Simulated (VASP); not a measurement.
# ZrH (P4_2/mmc) in VASP: notebook

Runs on ZrH. Level: r2SCAN. Tasks: single point.

Everything below comes from runs of VASP 6.6.1. Logs are shortened: lines on timing, memory, paths and dates and some standing lists are left out, and cuts for length are marked.

### Step 1. The cell of the first run

Symmetry: P4_2/mmc, No. 131, tetragonal system. The conventional cell has a = 2.983 Å, b = 2.983 Å, c = 4.948 Å, α = 90.00°, β = 90.00°, γ = 90.00°. Zr (site symmetry mmm) has 4 H at 1.94 Å within 2.6 Å. Within 2.6 Å of H (site symmetry -4m2) lie 4 Zr at 1.94 Å and 2 H at 2.47 Å.

### Step 2. Single point, r2SCAN (strain -0.080 along x and y, +0.000 along z)

Input file POSCAR:

```
ZrH
1.0
    2.9833683626      0.0000000000      0.0000000000
    0.0000000000      2.9833683626      0.0000000000
    0.0000000000      0.0000000000      4.9480000000
Zr H
2 2
Direct
    0.0000000000      0.5000000000      0.0000000000
    0.5000000000      0.0000000000      0.5000000000
    0.0000000000      0.0000000000      0.7500000000
    0.0000000000      0.0000000000      0.2500000000
```

Input file INCAR.step1:

```
ALGO     = Normal         # electronic algorithm
EDIFF    = 1E-5           # SCF threshold, eV
ENCUT    = 550            # plane-wave cutoff, eV
GGA      = PE             # functional
GGA_COMPAT= F            
ISMEAR   = 0              # smearing method
LASPH    = T              # aspherical terms in the spheres
LCHARG   = F              # write CHGCAR
LREAL    = F              # projectors in reciprocal space
LWAVE    = T              # write WAVECAR
NBANDS   = 21             # bands
NELM     = 120            # most SCF steps
PREC     = Accurate       # precision mode
SIGMA    = 0.15           # smearing width, eV
```

Input file INCAR.step2:

```
ALGO     = Normal         # electronic algorithm
EDIFF    = 1E-6           # SCF threshold, eV
ENCUT    = 550            # plane-wave cutoff, eV
GGA_COMPAT= F            
ISIF     = 2              # what is computed and relaxed
ISMEAR   = 0              # smearing method
ISTART   = 1            
LASPH    = T              # aspherical terms in the spheres
LCHARG   = T              # write CHGCAR
LELF     = T              # ELF
LMIXTAU  = T            
LREAL    = F              # projectors in reciprocal space
LVHAR    = T            
LWAVE    = F              # write WAVECAR
METAGGA  = R2SCAN         # meta-GGA
NBANDS   = 21             # bands
NELM     = 120            # most SCF steps
PREC     = Accurate       # precision mode
SIGMA    = 0.15           # smearing width, eV
```

Input file KPOINTS:

```
k-points
0
Gamma
  14 14 10
```

Potentials or basis: VASP PAW PBE potentials, release 64 (Zr_sv, H).

Launch:

```
$ cat potpaw_PBE.64/Zr_sv/POTCAR potpaw_PBE.64/H/POTCAR > POTCAR
$ cp INCAR.step1 INCAR
$ mpirun -np 1 vasp_std > vasp.out
$ cp INCAR.step2 INCAR
$ mpirun -np 1 vasp_std > vasp.out
```

OUTCAR:

```text
EDIFF = 1E-6
   ENCUT = 550
   ISIF = 2
   ISMEAR = 0
   ISTART = 1
   LASPH = T
   LREAL = F
   METAGGA = R2SCAN
   NELM = 120
   PREC = Accurate

 ion  position               nearest neighbor table
   1  0.000  0.500  0.000-   3 1.94   4 1.94   3 1.94   4 1.94   2 3.25   2 3.25   2 3.25   2 3.25
                             2 3.25   2 3.25   2 3.25   2 3.25
   2  0.500  0.000  0.500-   3 1.94   4 1.94   3 1.94   4 1.94   1 3.25   1 3.25   1 3.25   1 3.25
                             1 3.25   1 3.25   1 3.25   1 3.25
   3  0.000  0.000  0.750-   1 1.94   2 1.94   1 1.94   2 1.94
   4  0.000  0.000  0.250-   1 1.94   2 1.94   1 1.94   2 1.94

  LATTYP: Found a simple tetragonal cell.
 ALAT       =     2.9833683626
 C/A-ratio  =     1.6585280122

  Lattice vectors:

 A1 = (   2.9833683626,   0.0000000000,   0.0000000000)
 A2 = (   0.0000000000,   2.9833683626,   0.0000000000)
 A3 = (   0.0000000000,   0.0000000000,   4.9480000000)

Analysis of symmetry for initial positions (statically):
=====================================================================
 Subroutine PRICEL returns:
 Original cell was already a primitive cell.

 Routine SETGRP: Setting up the symmetry group for a
 simple tetragonal supercell.

 Subroutine GETGRP returns: Found 16 space group operations
 (whereof  8 operations were pure point group operations)
 out of a pool of 16 trial point group operations.

The static configuration has the point symmetry D_2h.
 The point group associated with its full space group is D_4h.

Analysis of symmetry for dynamics (positions and initial velocities):
=====================================================================
 Subroutine PRICEL returns:
 Original cell was already a primitive cell.

 Routine SETGRP: Setting up the symmetry group for a
 simple tetragonal supercell.

 Subroutine GETGRP returns: Found 16 space group operations
 (whereof  8 operations were pure point group operations)
 out of a pool of 16 trial point group operations.

The dynamic configuration has the point symmetry D_2h.
 The point group associated with its full space group is D_4h.

 Subroutine INISYM returns: Found 16 space group operations
 (whereof  8 operations are pure point group operations),
 and found     1 'primitive' translations

----------------------------------------------------------------------------------------

                                     Primitive cell

  volume of cell :      44.0396

  direct lattice vectors                    reciprocal lattice vectors
     2.983368363  0.000000000  0.000000000     0.335191595  0.000000000  0.000000000
     0.000000000  2.983368363  0.000000000     0.000000000  0.335191595  0.000000000
     0.000000000  0.000000000  4.948000000     0.000000000  0.000000000  0.202101859

  length of vectors
     2.983368363  2.983368363  4.948000000     0.335191595  0.335191595  0.202101859

  position of ions in fractional coordinates (direct lattice)
     0.000000000  0.500000000  0.000000000
     0.500000000  0.000000000  0.500000000
     0.000000000  0.000000000  0.750000000
     0.000000000  0.000000000  0.250000000

  ion indices of the primitive-cell ions
   primitive index   ion index
                 1           1
                 2           2
                 3           3
                 4           4

----------------------------------------------------------------------------------------

 KPOINTS: k-points

Automatic generation of k-mesh.
 Grid dimensions read from file:
 generate k-points for:   14   14   10

 Generating k-lattice:

  Cartesian coordinates                     Fractional coordinates (reciprocal lattice)
     0.023942257  0.000000000  0.000000000     0.071428571  0.000000000  0.000000000
     0.000000000  0.023942257  0.000000000     0.000000000  0.071428571  0.000000000
     0.000000000  0.000000000  0.020210186     0.000000000  0.000000000  0.100000000

  Length of vectors
     0.023942257  0.023942257  0.020210186

  Shift w.r.t. Gamma in fractional coordinates (k-lattice)
     0.000000000  0.000000000  0.000000000

 Subroutine IBZKPT returns following result:
 ===========================================

 Found    216 irreducible k-points:

 Following reciprocal coordinates:
            Coordinates               Weight
  0.000000  0.000000  0.000000      1.000000
  0.071429  0.000000  0.000000      4.000000
  0.142857  0.000000  0.000000      4.000000
  0.214286  0.000000  0.000000      4.000000
  0.285714  0.000000  0.000000      4.000000
  0.357143  0.000000  0.000000      4.000000
[... 16 lines left out ...]
  0.285714  0.214286  0.000000      8.000000
  0.357143  0.214286  0.000000      8.000000
 [... further k-points ...]
   k-points           NKPTS =    216   k-points in BZ     NKDIM =    216   number of bands    NBANDS=     21
   number of dos      NEDOS =    301   number of ions     NIONS =      4
   total plane-waves  NPLWV =  23040
   dimension x,y,z NGX =    24 NGY =   24 NGZ =   40
   dimension x,y,z NGXF=    48 NGYF=   48 NGZF=   80
   ions per type =               2   2
   NGX,Y,Z   is equivalent  to a cutoff of  13.37, 13.37, 13.44 a.u.
   NGXF,Y,Z  is equivalent  to a cutoff of  26.75, 26.75, 26.88 a.u.
 SYSTEM =  unknown system
   PREC   = accura    normal or accurate (medium, high low for compatibility)
   ISTART =      1    job   : 0-new  1-cont  2-samecut
   ICHARG =      0    charge: 1-file 2-atom 10-const
   ISPIN  =      1    spin polarized calculation?
   LNONCOLLINEAR =      F non collinear calculations
   LSORBIT =      F    spin-orbit coupling
   LASPH  =      T    aspherical Exc in radial PAW
   ENCUT  =  550.0 eV  40.42 Ry    6.36 a.u.   5.70  5.70  9.46*2*pi/ulx,y,z
   NELM   =    120;   NELMIN=  2; NELMDL=  0     # of ELM steps
   EDIFF  = 0.1E-05   stopping-criterion for ELM
   LREAL  =      F    real-space projection
   EDIFFG = 0.1E-04   stopping-criterion for IOM
   NSW    =      0    number of steps for IOM
   IBRION =     -1    ionic relax: 0-MD 1-quasi-New 2-CG
   NFREE  =      0    steps in history (QN), initial steepest desc. (CG)
   ISIF   =      2    stress and relaxation
   ISYM   =      2    0-nonsym 1-usesym 2-fastsym
   POTIM  = 0.5000    time-step for ionic-motion
   TEBEG  =    0.0;   TEEND  =   0.0 temperature during run
   PSTRESS=    0.0 pullay stress
   NELECT =      26.0000    total number of electrons
   NUPDOWN=      -1.0000    fix difference up-down
   EMIN   =  10.00;   EMAX   =-10.00  energy-range for DOS
   EFERMI =   0.00;   METHOD = LEGACY
   ISMEAR =     0;   SIGMA  =   0.15  broadening in eV -4-tet -1-fermi 0-gaus
   EFERMI_NEDOS =   21; number of points for ismear=-14 and -15
   IALGO  =     38    algorithm
   IMIX   =      4    mixing-type and parameters
     AMIX     =   0.40;   BMIX     =  1.00
     AMIX_MAG =   1.60;   BMIX_MAG =  1.00
  volume/ion in A,a.u.               =      11.01        74.30
  Fermi-wavevector in a.u.,A,eV,Ry     =   1.373361  2.595276 25.662237  1.886121
  Thomas-Fermi vector in A             =   2.498885
   LORBIT       =      0    0 simple, 1 ext, 2 COOP (PROOUT), +10 PAW based schemes
   METAGGA = R2SCAN    functional components
   LHFCALC =     F    Hartree Fock is set to
   AEXX    =    0.0000 exact exchange contribution
   IVDW    =     0    specifies the selected vdW correction
   LEPSILON=     F    determine dielectric tensor
   LRPA    =     F    only Hartree local field effects (RPA)
 non-spin polarized calculation
 Gauss-broadening in eV      SIGMA  =   0.15
  energy-cutoff  :      550.00
  volume of cell :       44.04
 maximum number of plane-waves:      1312
 NGX is ok and might be reduce to    24

 number of electron      26.0000002 magnetization

 Free energy of the ion-electron system (eV)
  ---------------------------------------------------
  ext. energy  EPLUGINS =         0.00000000
  ---------------------------------------------------
  free energy    TOTEN  =       -53.72985756 eV

  energy without entropy =      -53.70878934  energy(sigma->0) =      -53.71932345

 E-fermi :  10.0032     XC(G=0): -12.6994

 val. band max:        9.9980649032   @ k =   0.4286   0.1429   0.5000
 cond. band min:      10.0075367164   @ k =   0.2857   0.0000   0.5000
 fundamental gap:      0.0094718131
 Fermi energy:        10.0031976829

 k-point     1 :       0.0000    0.0000    0.0000
  band No.  band energies     occupation
      1     -40.1478      2.00000
      2     -39.9551      2.00000
      3     -18.1627      2.00000
      4     -17.0882      2.00000
      5     -17.0882      2.00000
      6     -16.9562      2.00000
[... 13 lines left out ...]
     20      16.2330      0.00000
     21      16.8563      0.00000

 k-point     2 :       0.0714    0.0000    0.0000
  band No.  band energies     occupation
      1     -40.1395      2.00000
      2     -39.9514      2.00000
      3     -18.1412      2.00000
      4     -17.1458      2.00000
      5     -17.0807      2.00000
      6     -16.9633      2.00000
[... 13 lines left out ...]
     20      16.1288      0.00000
     21      17.5073      0.00000

 k-point     3 :       0.1429    0.0000    0.0000
  band No.  band energies     occupation
      1     -40.1159      2.00000
      2     -39.9415      2.00000
      3     -18.0783      2.00000
      4     -17.3054      2.00000
      5     -17.0593      2.00000
      6     -17.0336      2.00000
[... 13 lines left out ...]
     20      16.1475      0.00000
     21      18.6304      0.00000
[... 457 lines left out ...]
 k-point    23 :       0.2857    0.2143    0.0000
  band No.  band energies     occupation
      1     -39.9791      2.00000
      2     -39.8830      2.00000
      3     -17.7868      2.00000
      4     -17.7096      2.00000
      5     -17.5185      2.00000
      6     -17.3627      2.00000
[... 13 lines left out ...]
     20      18.2784      0.00000
     21      18.5805      0.00000

 k-point    24 :       0.3571    0.2143    0.0000
  band No.  band energies     occupation
      1     -39.9403      2.00000
      2     -39.8730      2.00000
      3     -17.9885      2.00000
      4     -17.7067      2.00000
      5     -17.5878      2.00000
      6     -17.3397      2.00000
[... 13 lines left out ...]
     20      18.3728      0.00000
     21      18.9728      0.00000

 [... further k-points ...]
[... 5 lines left out ...]
  --------------------------------------------------------------------------------------
  -------------------------------------------------------------------------------------
  Total        7.8992596      7.8992596      6.5824275      0.0000000      0.0000000      0.0000000
  in kB      287.3779990    287.3779990    239.4711592      0.0000000      0.0000000      0.0000000
  external PRESSURE =     271.4090524 kB  Pullay stress =       0.0000000 kB

 VOLUME and BASIS-vectors are now :
 -----------------------------------------------------------------------------
  energy-cutoff  :      550.00
  volume of cell :       44.04
      direct lattice vectors                 reciprocal lattice vectors
     2.983368363  0.000000000  0.000000000     0.335191595  0.000000000  0.000000000
     0.000000000  2.983368363  0.000000000     0.000000000  0.335191595  0.000000000
     0.000000000  0.000000000  4.948000000     0.000000000  0.000000000  0.202101859

 POSITION                                       TOTAL-FORCE (eV/Angst)
 -----------------------------------------------------------------------------------
      0.00000      1.49168      0.00000         0.000000      0.000000      0.000000
      1.49168      0.00000      2.47400         0.000000      0.000000      0.000000
      0.00000      0.00000      3.71100         0.000000     -0.000000     -0.000000
      0.00000      0.00000      1.23700        -0.000000      0.000000     -0.000000
 -----------------------------------------------------------------------------------
    total drift:                                0.000000      0.000000     -0.000000

  FREE ENERGIE OF THE ION-ELECTRON SYSTEM (eV)
  ---------------------------------------------------
  free  energy   TOTEN  =       -53.7298575571 eV

  energy  without entropy=      -53.7087893417  energy(sigma->0) =      -53.71932345
```

Wall time 15 min (1 thread of Oxide Virtual Turin-like, shared host); peak memory 0.28 GiB.

Results:

| Property | Result |
| --- | --- |
| Free energy | -53.7299 eV |
| Pressure | 27.1 GPa |
| Band gap on the k mesh | zero (bands 13 and 14 overlap by 1.09 eV) |

Stress tensor (GPa, compression positive):
```
28.74  0.00  0.00
 0.00 28.74  0.00
 0.00  0.00 23.95
```

Levels at points of the mesh, in eV from the Fermi level:
```
           k point  band 9  band 10  band 11  band 12  band 13  band 14  band 15  band 16  band 17  band 18
(0.00, 0.00, 0.00)   -9.37    -3.89    -3.55    -3.28    -0.29     1.49     1.49     2.14     5.16     6.17
(0.50, 0.00, 0.00)   -6.67    -6.40    -1.75    -1.22    -0.49    -0.23     2.54     2.77     3.52     4.21
(0.50, 0.50, 0.00)   -7.93    -3.61    -3.61    -3.48    -2.39     4.44     4.57     5.28     5.36     5.36
(0.00, 0.00, 0.50)   -7.32    -7.32    -2.14    -2.14    -0.40    -0.40     2.90     2.90     3.43     3.43
(0.50, 0.00, 0.50)   -8.35    -3.96    -3.27    -0.39     0.07     1.10     1.52     2.00     5.21     5.52
(0.50, 0.50, 0.50)   -6.07    -6.07    -2.69    -2.69    -0.31    -0.31     2.00     2.00     7.30     7.30
```

Caveat: the cell differs from its parent crystal (strain -0.080 along x and y, +0.000 along z); the cell stands under pressure; the PAW data sets were made with another functional, which shifts forces and pressure a little.

(Part 1 of 2 ends here.)
